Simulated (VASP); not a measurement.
Here is a VASP 6.6.1 calculation.

Contents of INCAR:

```
SYSTEM = Be5Te2
PREC = Accurate
ENCUT = 600
EDIFF = 1E-6
ISMEAR = 0
SIGMA = 0.1
LREAL = .FALSE.
LASPH = .TRUE.
NELM = 120
ALGO = Normal
ISIF = 2
LWAVE = .FALSE.
LCHARG = .TRUE.
GGA = PE
LELF = .TRUE.
LVHAR = .TRUE.
NBANDS = 20
GGA_COMPAT = .FALSE.
```

KPOINTS

```
Automatic mesh
0
G
  6 6 2
  0 0 0
```

POSCAR

```
Be5Te2
1.0
    3.8279416791      0.0000000000      0.0000000000
   -1.9139708396      3.3150947383      0.0000000000
    0.0000000000      0.0000000000      9.2147960111
Be Te
5 2
Direct
    0.0000000000      0.0000000000      0.0004504245
    0.0000000000      0.0000000000      0.7622835380
    0.6666666667      0.3333333333      0.9506048386
    0.3333333333      0.6666666667      0.9952019489
    0.6666666667      0.3333333333      0.3786650930
    0.3333333333      0.6666666667      0.2827293628
    0.6666666667      0.3333333333      0.6500647943
```

Potentials or basis: VASP PAW PBE potentials, release 64 (Be, Te).

The run is started by

```bash
$ cat potpaw_PBE.64/Be/POTCAR potpaw_PBE.64/Te/POTCAR > POTCAR
$ mpirun -np 1 vasp_std > vasp.out
```

**Question.** Predict the band gap on the k mesh.

**Answer.** Zero (bands 11 and 12 overlap by 1.71 eV).

**Question.** What does it give for the pressure?

**Answer.** -0.1 GPa.

**Question.** Predict the largest force.

**Answer.** 0.069 eV/Å.

Forces on the atoms (eV/Å):
```
Be   0.000  0.000 -0.019
Be   0.000  0.000  0.038
Be   0.000  0.000 -0.037
Be   0.000  0.000  0.069
Be   0.000  0.000  0.028
Te   0.000  0.000 -0.055
Te   0.000  0.000 -0.024
```

Caveat: spin-orbit coupling is left out, which moves the levels of the heavy elements.

The PBE single point behind this (7 atoms in its input) took 49 s on one MPI rank of Intel Xeon 8481C. The host was shared, so the time is rough.
